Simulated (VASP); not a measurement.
# Nb3Rh4 in VASP: single point with PBE

Aim: the single point of Nb3Rh4 with PBE.

All numbers are computed with VASP 6.6.1; they aren't measurements. Logs are shortened: lines on timing, memory, paths and dates and some standing lists are left out, and cuts for length are marked.

### Step 1. The cell of the first run

The cell holds a slab with vacuum, 7 atoms: a = 2.842 Å, b = 2.842 Å, c = 26.427 Å, α = 90.00°, β = 90.00°, γ = 90.00°.

### Step 2. Single point, PBE

INCAR reads:

```
PREC     = Accurate       # precision mode
ENCUT    = 400            # plane-wave cutoff, eV
EDIFF    = 1E-6           # SCF threshold, eV
ISMEAR   = -1             # smearing method
SIGMA    = 0.05           # smearing width, eV
LREAL    = F              # projectors in reciprocal space
LASPH    = T              # aspherical terms in the spheres
NELM     = 120            # most SCF steps
ALGO     = Normal         # electronic algorithm
ISIF     = 2              # what is computed and relaxed
LWAVE    = F              # write WAVECAR
LCHARG   = F              # write CHGCAR
LDIPOL   = T            
IDIPOL   = 3            
DIPOL    = 0.5 0.5 0.500
GGA      = PE             # functional
NBANDS   = 58             # bands
GGA_COMPAT= F            
NELMDL   = -8
```

KPOINTS reads:

```
regular mesh
0
Gamma
  9 9 1
```

POSCAR reads:

```
Nb3Rh4
1.0
    2.8420000000      0.0000000000      0.0000000000
    0.0000000000      2.8420000000      0.0000000000
    0.0000000000      0.0000000000     26.4270000000
Rh Nb
4 3
Direct
    0.5000000000      0.5000000000      0.2838006584
    0.5000000000      0.5000000000      0.4279335528
    0.5000000000      0.5000000000      0.5720664472
    0.5000000000      0.5000000000      0.7161993416
    0.0000000000      0.0000000000      0.3558671056
    0.0000000000      0.0000000000      0.5000000000
    0.0000000000      0.0000000000      0.6441328944
```

Potentials or basis: VASP PAW PBE potentials, release 64 (Rh_pv, Nb_sv).

The run is started by

```console
$ cat potpaw_PBE.64/Rh_pv/POTCAR potpaw_PBE.64/Nb_sv/POTCAR > POTCAR
$ mpirun -np 1 vasp_std > vasp.out
```

OUTCAR:

```text
PREC = Accurate
   ENCUT = 400
   EDIFF = 1E-6
   ISMEAR = -1
   LREAL = F
   LASPH = T
   NELM = 120
   ISIF = 2
   GGA = PE
   NELMDL = -8

 ion  position               nearest neighbor table
   1  0.500  0.500  0.284-   5 2.77   5 2.77   5 2.77   5 2.77
   2  0.500  0.500  0.428-   5 2.77   6 2.77   5 2.77   6 2.77   5 2.77   6 2.77   5 2.77   6 2.77

   3  0.500  0.500  0.572-   6 2.77   7 2.77   6 2.77   7 2.77   6 2.77   7 2.77   6 2.77   7 2.77

   4  0.500  0.500  0.716-   7 2.77   7 2.77   7 2.77   7 2.77
   5  0.000  0.000  0.356-   1 2.77   2 2.77   1 2.77   2 2.77   1 2.77   2 2.77   1 2.77   2 2.77

   6  0.000  0.000  0.500-   2 2.77   3 2.77   2 2.77   3 2.77   2 2.77   3 2.77   2 2.77   3 2.77

   7  0.000  0.000  0.644-   3 2.77   4 2.77   3 2.77   4 2.77   3 2.77   4 2.77   3 2.77   4 2.77

  LATTYP: Found a simple tetragonal cell.
 ALAT       =     2.8420000000
 C/A-ratio  =     9.2987332864

  Lattice vectors:

 A1 = (   2.8420000000,   0.0000000000,   0.0000000000)
 A2 = (   0.0000000000,   2.8420000000,   0.0000000000)
 A3 = (   0.0000000000,   0.0000000000,  26.4270000000)

Analysis of symmetry for initial positions (statically):
=====================================================================
 Subroutine PRICEL returns:
 Original cell was already a primitive cell.

 Routine SETGRP: Setting up the symmetry group for a
 simple tetragonal supercell.

 Subroutine GETGRP returns: Found 16 space group operations
 (whereof 16 operations were pure point group operations)
 out of a pool of 16 trial point group operations.

The static configuration has the point symmetry D_4h.

Analysis of symmetry for dynamics (positions and initial velocities):
=====================================================================
 Subroutine PRICEL returns:
 Original cell was already a primitive cell.

 Routine SETGRP: Setting up the symmetry group for a
 simple tetragonal supercell.

 Subroutine GETGRP returns: Found 16 space group operations
 (whereof 16 operations were pure point group operations)
 out of a pool of 16 trial point group operations.

The dynamic configuration has the point symmetry D_4h.

 Subroutine INISYM returns: Found 16 space group operations
 (whereof 16 operations are pure point group operations),
 and found     1 'primitive' translations

----------------------------------------------------------------------------------------

                                     Primitive cell

  volume of cell :     213.4499

[... 99 lines left out ...]
   NELECT =      99.0000    total number of electrons
   NUPDOWN=      -1.0000    fix difference up-down
   EMIN   =  10.00;   EMAX   =-10.00  energy-range for DOS
   EFERMI =   0.00;   METHOD = LEGACY
   ISMEAR =    -1;   SIGMA  =   0.05  broadening in eV -4-tet -1-fermi 0-gaus
   EFERMI_NEDOS =   21; number of points for ismear=-14 and -15
   IALGO  =     38    algorithm
   IMIX   =      4    mixing-type and parameters
     AMIX     =   0.40;   BMIX     =  1.00
     AMIX_MAG =   1.60;   BMIX_MAG =  1.00
  volume/ion in A,a.u.               =      30.49       205.78
  Fermi-wavevector in a.u.,A,eV,Ry     =   1.267227  2.394713 21.849124  1.605865
  Thomas-Fermi vector in A             =   2.400386
   LORBIT       =      0    0 simple, 1 ext, 2 COOP (PROOUT), +10 PAW based schemes
   GGA     = PE    functional components
   LHFCALC =     F    Hartree Fock is set to
   AEXX    =    0.0000 exact exchange contribution
   IVDW    =     0    specifies the selected vdW correction
   LEPSILON=     F    determine dielectric tensor
   LRPA    =     F    only Hartree local field effects (RPA)
 non-spin polarized calculation
  energy-cutoff  :      400.00
  volume of cell :      213.45
 maximum number of plane-waves:      3955
 NGX is ok and might be reduce to    20
   NGX =  9   NGY =  9   NGZ = 87

 dipolmoment           0.000000      0.000000      0.000000 electrons x Angstroem

 number of electron      98.9999978 magnetization

 dipolmoment           0.000000      0.000000     -0.000000 electrons x Angstroem

 Free energy of the ion-electron system (eV)
  ---------------------------------------------------
  ext. energy  EPLUGINS =         0.00000000
  ---------------------------------------------------
  free energy    TOTEN  =       -60.54332135 eV

  energy without entropy =      -60.48368715  energy(sigma->0) =      -60.51350425

 E-fermi :   3.7780     XC(G=0):  -7.4566

 val. band max:        3.7756547541   @ k =   0.3333   0.3333   0.0000
 cond. band min:       3.7798198278   @ k =   0.4444   0.1111   0.0000
 fundamental gap:      0.0041650736
 Fermi energy:         3.7779694649

 k-point     1 :       0.0000    0.0000    0.0000
  band No.  band energies     occupation
      1     -51.1585      2.00000
      2     -51.1585      2.00000
      3     -51.0893      2.00000
      4     -42.7165      2.00000
      5     -42.7103      2.00000
      6     -42.4926      2.00000
[... 904 lines left out ...]
     57       7.6623      0.00000
     58       7.7759      0.00000

------------------------ aborting loop because EDIFF is reached ----------------------------------------

 vacuum level on the upper side and lower side of the slab       (xc-potential included)        -0.194        -0.194

  FORCE on cell =-STRESS in cart. coord.  units (eV):
  Direction    XX          YY          ZZ          XY          YZ          ZX
  --------------------------------------------------------------------------------------
  -------------------------------------------------------------------------------------
  Total       -0.9320085     -0.9320085     -0.4824911      0.0000000     -0.0000000      0.0000000
  in kB       -6.9957526     -6.9957526     -3.6216285      0.0000000     -0.0000000      0.0000000
  external PRESSURE =      -5.8710445 kB  Pullay stress =       0.0000000 kB

 VOLUME and BASIS-vectors are now :
 -----------------------------------------------------------------------------
  energy-cutoff  :      400.00
  volume of cell :      213.45
      direct lattice vectors                 reciprocal lattice vectors
     2.842000000  0.000000000  0.000000000     0.351864884  0.000000000  0.000000000
     0.000000000  2.842000000  0.000000000     0.000000000  0.351864884  0.000000000
     0.000000000  0.000000000 26.427000000     0.000000000  0.000000000  0.037840088

 POSITION                                       TOTAL-FORCE (eV/Angst)
 -----------------------------------------------------------------------------------
      1.42100      1.42100      7.50000         0.000000      0.000000      0.662216
      1.42100      1.42100     11.30900        -0.000000     -0.000000      0.087308
      1.42100      1.42100     15.11800         0.000000      0.000000     -0.087308
      1.42100      1.42100     18.92700         0.000000      0.000000     -0.662216
      0.00000      0.00000      9.40450        -0.000000      0.000000     -1.072766
      0.00000      0.00000     13.21350         0.000000      0.000000      0.000000
      0.00000      0.00000     17.02250         0.000000     -0.000000      1.072766
 -----------------------------------------------------------------------------------
    total drift:                               -0.000000     -0.000000      0.000000

  FREE ENERGIE OF THE ION-ELECTRON SYSTEM (eV)
  ---------------------------------------------------
  free  energy   TOTEN  =       -60.5433213488 eV

  energy  without entropy=      -60.4836871474  energy(sigma->0) =      -60.51350425

 vacuum level on the upper side and lower side of the slab         8.025         8.025
```

stdout:

```text
POSCAR found type information on POSCAR RhNb
 POSCAR found :  2 types and       7 ions
 scaLAPACK will be used
 LDA part: xc-table for (Slater+PW92), standard interpolation
 POSCAR, INCAR and KPOINTS ok, starting setup
 FFT: planning ... GRIDC
 FFT: planning ... GRID_SOFT
 FFT: planning ... GRID
 WAVECAR not read
 entering main loop
```

It took 4.3 min on 1 thread of Intel Xeon (Emerald Rapids), shared host; peak memory 0.31 GiB.

Results:

| Quantity | Value |
| --- | --- |
| Free energy | -60.5433 eV |
| Largest force | 1.073 eV/Å |
| Band gap on the k mesh | zero (an odd number of electrons rules out a gap without spin polarisation) |

Forces in eV/Å, atoms in the order of the input:
```
Rh   0.000  0.000  0.662
Rh   0.000  0.000  0.087
Rh   0.000  0.000 -0.087
Rh   0.000  0.000 -0.662
Nb   0.000  0.000 -1.073
Nb   0.000  0.000  0.000
Nb   0.000  0.000  1.073
```
